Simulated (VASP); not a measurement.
**Zn2CdTe3: relaxation of cell and atoms with PBE**

Crystal: Zn2CdTe3.

```
CELL_PARAMETERS angstrom
4.45795 0.00000 0.00000
-2.22897 3.86070 0.00000
0.00000 0.00000 22.07525
ATOMIC_POSITIONS crystal
Zn 0.33333 0.66667 0.00301
Zn 0.33333 0.66667 0.66327
Zn 0.66667 0.33333 0.16327
Zn 0.66667 0.33333 0.50301
Cd 0.33333 0.66667 0.33544
Cd 0.66667 0.33333 0.83544
Te 0.33333 0.66667 0.12466
Te 0.33333 0.66667 0.46428
Te 0.33333 0.66667 0.78433
Te 0.66667 0.33333 0.28433
Te 0.66667 0.33333 0.62466
Te 0.66667 0.33333 0.96428
```

```yaml
Program: VASP 6.6.1
Task: relaxation of cell and atoms
Functional: PBE
Potentials_or_basis: VASP PAW PBE potentials, release 64 (Zn, Cd, Te)
Cutoff: 600 eV
k_mesh: 6 × 6 × 2
Occupations: gaussian, width 0.02 eV
Spin: no spin polarisation
Dipole_correction: no
Further_INCAR_settings: ALGO = Normal; EDIFF = 1e-06; IBRION = 2; EDIFFG = -0.01; NSW = 100; ISIF = 3
```

The relaxed volume is 31.76 Å³/atom, the relaxed cell is a = 4.461 Å, b = 4.461 Å, c = 22.117 Å, α = 90.00°, β = 90.00°, γ = 120.00° and the space group after relaxing (to 0.1 Å) is P6_3mc (No. 186). The energy gained by relaxing is 0.1 meV/atom and the ionic steps are 5. The pressure after relaxing is 0.0 GPa. The largest force after relaxing is 0.008 eV/Å and the band gap on the k mesh is 0.72 eV.

Forces in eV/Å, atoms in the order of the input:
```
Zn   0.000  0.000  0.008
Zn   0.000  0.000  0.000
Zn   0.000  0.000  0.000
Zn   0.000  0.000  0.008
Cd   0.000  0.000 -0.001
Cd   0.000  0.000 -0.001
Te   0.000  0.000 -0.004
Te   0.000  0.000  0.001
Te   0.000  0.000 -0.004
Te   0.000  0.000 -0.004
Te   0.000  0.000 -0.004
Te   0.000  0.000  0.001
```

The path:
| step | energy change (eV) | largest force (eV/Å) | pressure (GPa) | volume (Å³) |
| --- | --- | --- | --- | --- |
| 1 | 0.0000 | 0.0143 | 0.12 | 379.93 |
| 2 | -0.0006 | 0.0128 | -0.01 | 381.25 |
| 3 | -0.0006 | 0.0129 | -0.01 | 381.18 |
| 4 | -0.0006 | 0.0133 | 0.00 | 381.15 |
| 5 | -0.0006 | 0.0085 | -0.01 | 381.11 |

Final structure:
```
Zn Cd Te
1.0
     4.46064    0.00000    0.00000
    -2.23032    3.86302    0.00000
     0.00000    0.00000   22.11708
Zn Cd Te
4 2 6
Direct
  0.33333 0.66667 0.00306
  0.33333 0.66667 0.66325
  0.66667 0.33333 0.16325
  0.66667 0.33333 0.50306
  0.33333 0.66667 0.33540
  0.66667 0.33333 0.83540
  0.33333 0.66667 0.12463
  0.33333 0.66667 0.46432
  0.33333 0.66667 0.78433
  0.66667 0.33333 0.28433
  0.66667 0.33333 0.62463
  0.66667 0.33333 0.96432
```

Levels at points of the mesh, in eV from the valence-band top:
```tsv
k point	band 52	band 53	band 54	band 55	band 56	band 57
(0.00, 0.00, 0.00)	-0.11	0.00	0.00	0.72	1.31	1.38
(0.50, 0.00, 0.00)	-1.30	-1.00	-0.80	1.81	1.87	2.07
(0.00, 0.00, 0.50)	-0.05	-0.05	-0.05	1.27	1.27	1.41
(0.50, 0.00, 0.50)	-1.48	-0.88	-0.88	1.95	1.95	2.14
```

Wall time 38 min on 1 thread of Oxide Virtual Turin-like Processor (shared host), peak memory 0.76 GiB.

Caveat: semilocal functionals underestimate gaps, and a narrow one can read as zero; spin-orbit coupling is left out, which moves the levels of the heavy elements.
